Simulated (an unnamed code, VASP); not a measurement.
ZrH in VASP and in the unnamed code

The input INCAR:

```
PREC = Accurate ; ENCUT = 520
EDIFF = 1E-8 ; ISMEAR = -1
SIGMA = 0.02 ; LREAL = False
LASPH = True ; NELM = 100
ALGO = Normal ; ISIF = 2
LWAVE = False ; LCHARG = False
GGA = PS ; LEFG = True
NBANDS = 21
```

KPOINTS

```
regular mesh
0
Gamma
  9 9 6
```

Contents of POSCAR:

```
ZrH
1.0
    3.1765937013      0.0000000000      0.0000000000
    0.0000000000      3.1765937013      0.0000000000
    0.0000000000      0.0000000000      4.8469920659
Zr H
2 2
Direct
    0.0000000000      0.5000000000      0.0000000000
    0.5000000000      0.0000000000      0.5000000000
    0.0000000000      0.0000000000      0.7500000000
    0.0000000000      0.0000000000      0.2500000000
```

Input for the unnamed code:

```yaml
crystal:
  lattice:
    - [3.1765937013, 0.0, 0.0]
    - [0.0, 3.1765937013, 0.0]
    - [0.0, 0.0, 4.8469920659]
  atoms:
    - { symbol: Zr, position: [0.0, 0.5, 0.0] }
    - { symbol: Zr, position: [0.5, 0.0, 0.5] }
    - { symbol: H, position: [0.0, 0.0, 0.75] }
    - { symbol: H, position: [0.0, 0.0, 0.25] }
kpoints:
  mp_grid: { grid: [9, 9, 6] }
scf:
  occupations: { method: fermi_dirac, width: 0.02 }
hamiltonian:
  xc: pbesol
  pseudopotentials: { kind: all_electron, datasets: crystal }
output:
  forces: true
  stress: true
  eigenvalues: true
  efg: { contact_densities: true }
```

Change from the starting cell: volume scaled by 0.94, crystal datasets.

Alike in both runs: task electric field gradients; functional PBEsol; k mesh 9 × 9 × 6; occupations fermi-dirac, width 0.02 eV; no spin polarisation.

|  | VASP | unnamed code |
| --- | --- | --- |
| version | VASP 6.6.1 | unnamed code |
| potentials or method | VASP PAW PBE potentials, release 64 (Zr_sv, H), cutoff 520 eV | all-electron PAW with datasets made for the crystal, scalar-relativistic |

```tsv
	VASP	unnamed code	unnamed code less VASP
pressure (GPa)	5.3	5.3	-0.03
traceless stress, the component that is largest in VASP (GPa)	1.69	1.69	+0.003
size of Vzz on the site where it differs most (V/Å²)	96.3	92.7	-3.60
```

VASP's potentials were made for PBE, not for PBEsol. The unnamed code ran all-electron here, and VASP with PAW potentials.

Time and hardware:

- unnamed code: 20 s of wall time on 1 thread of an Intel Xeon Platinum 8259CL (Skylake/Cascade Lake), started by `dft run input.yaml --threads 1 --pin off --max-ram 4096MiB --backend cpu --events-out ev --progress --plain --runs-dir out`.

Each run was timed once on a host shared with other jobs, which can slow it. A time includes anything else that the run computed. The unnamed code was a development build.
